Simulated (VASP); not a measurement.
Wanted: the native input for a VASP 6.6.1 run.

```
Task                   : single point
Functional             : PBEsol
Potentials or basis    : VASP PAW PBE potentials, release 64 (Hf_pv)
Cutoff                 : 520 eV
k mesh                 : 18 × 18 × 8
Occupations            : gaussian, width 0.1 eV
Spin                   : no spin polarisation
Dipole correction      : no
Further INCAR settings : ALGO = Fast; EDIFF = 1e-07; NBANDS = 17
```

The structure of Hf lies in POSCAR:

```
Hf
1.0
    3.1586731904      0.0000000000      0.0000000000
   -1.5793365952      2.7354912252      0.0000000000
    0.0000000000      0.0000000000      5.0000752584
Hf
2
Direct
    0.3333333333      0.6666666667      0.2500000000
    0.6666666667      0.3333333333      0.7500000000
```

These files were run (other wordings do the same):

INCAR

```
SYSTEM = Hf
ALGO = Fast
EDIFF = 1E-7
ENCUT = 520
GGA = PS
ISIF = 2
ISMEAR = 0
LASPH = .TRUE.
LCHARG = .FALSE.
LREAL = .FALSE.
LWAVE = .FALSE.
NBANDS = 17
NELM = 60
PREC = Accurate
SIGMA = 0.1
```

KPOINTS

```
k-points
0
G
  18 18 8
  0 0 0
```

Potentials or basis: VASP PAW PBE potentials, release 64 (Hf_pv).

Command:

```console
$ cat potpaw_PBE.64/Hf_pv/POTCAR > POTCAR
$ mpirun -np 1 vasp_std > vasp.out
```

Results of the run:

```yaml
Pressure: -0.4 GPa
Band_gap_on_the_k_mesh: zero (bands 10 and 11 overlap by 1.56 eV)
```

Caveat: the PAW data sets were made with another functional, which shifts forces and pressure a little; spin-orbit coupling is left out, which moves the levels of the heavy elements.

It took 66 s on 1 thread of Intel(R) Xeon(R) 6975P-C (Granite Rapids), on a shared host, peak memory 0.24 GiB.
